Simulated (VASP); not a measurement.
Set up this calculation in VASP 6.6.1, as the native input.

```yaml
Task: single point
Functional: PBE
Potentials_or_basis: VASP PAW PBE potentials, release 64 (Sn_d, O, Se)
Cutoff: 520 eV
k_mesh: 6 × 6 × 1
Occupations: fermi-dirac, width 0.2 eV
Spin: no spin polarisation
Dipole_correction: yes
Further_INCAR_settings: ALGO = Normal; EDIFF = 1e-06; NBANDS = 20; NELMDL = -8
```

The structure of SnSeO lies in POSCAR:

```
SnSeO
1.0
    3.4132070511      0.0000000000      0.0000000000
   -1.7066035255      2.9559240146      0.0000000000
    0.0000000000      0.0000000000     29.7091691608
Sn O Se
1 1 1
Direct
    0.3333333333      0.6666666667      0.3123265743
    0.6666666667      0.3333333333      0.3466445678
    0.6666666667      0.3333333333      0.2498391937
```

These files were run (other wordings do the same):

INCAR

```
SYSTEM = SnSeO
PREC = Accurate
ENCUT = 520
EDIFF = 1E-6
ISMEAR = -1
SIGMA = 0.2
LREAL = .False.
LASPH = .True.
NELM = 120
ALGO = Normal
ISIF = 2
LWAVE = .False.
LCHARG = .True.
LDIPOL = .True.
IDIPOL = 3
DIPOL = 0.5 0.5 0.303
GGA = PE
LELF = .True.
LVHAR = .True.
LVACPOTAV = .True.
NBANDS = 20
GGA_COMPAT = .False.
NELMDL = -8
```

KPOINTS

```
Automatic mesh
0
Gamma
  6 6 1
  0 0 0
```

Potentials or basis: VASP PAW PBE potentials, release 64 (Sn_d, O, Se).

Run with:

```bash
$ cat potpaw_PBE.64/Sn_d/POTCAR potpaw_PBE.64/O/POTCAR potpaw_PBE.64/Se/POTCAR > POTCAR
$ mpirun -np 1 vasp_std > vasp.out
```

It gave:

| Property | Result |
| --- | --- |
| Largest force | 0.852 eV/Å |
| Band gap on the k mesh | zero (bands 13 and 14 overlap by 0.31 eV) |

Caveat: spin-orbit coupling is left out, which moves the levels of the heavy elements.

Wall time 49 s on 1 thread of Intel(R) Xeon(R) 6975P-C (Granite Rapids), on a shared host, peak memory 0.43 GiB.
